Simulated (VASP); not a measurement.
Runs of VASP 6.6.1 on Sr. The structure is that of space group Fm-3m (No. 225), or close to it. The cells are those of the table. 

| task | cell | k mesh | smearing | pressure (GPa) |
| --- | --- | --- | --- | --- |
| single point | a = 4.090 Å, angles 60.0°, 1 atom | 10 × 10 × 10 | gaussian 0.01 eV | 0.0 |
| single point | a = 4.097 Å, angles 60.0°, 1 atom | 12 × 12 × 12 | gaussian 0.1 eV | 0.0 |
| relaxation of cell and atoms | relaxed from a = 4.290 Å, angles 60.0°, 1 atom | 10 × 10 × 10 | gaussian 0.01 eV | 0.0 |
| single point | a = 4.290 Å, angles 60.0°, 1 atom | 6 × 6 × 6 | gaussian 0.1 eV | -1.5 |
| single point | a = 4.055 Å, angles 60.0°, 1 atom | 12 × 12 × 12 | gaussian 0.1 eV | (a) |

Alike in all rows: level LDA; potentials or basis VASP PAW LDA potentials, release 64 (Sr_sv); no spin polarisation; cutoff (eV) 500.

Q: Estimate the missing entries.

A: (a) 0.5.

Wall-clock times: LDA single point (4 runs), 3.5 to 26 s each; LDA cell relaxation, 48 s. They ran on one MPI rank of Intel Xeon (Emerald Rapids) or Intel Xeon 8481C. The times give a sense of scale, and aren't a controlled comparison. The hosts were shared with other jobs, which can slow a run.
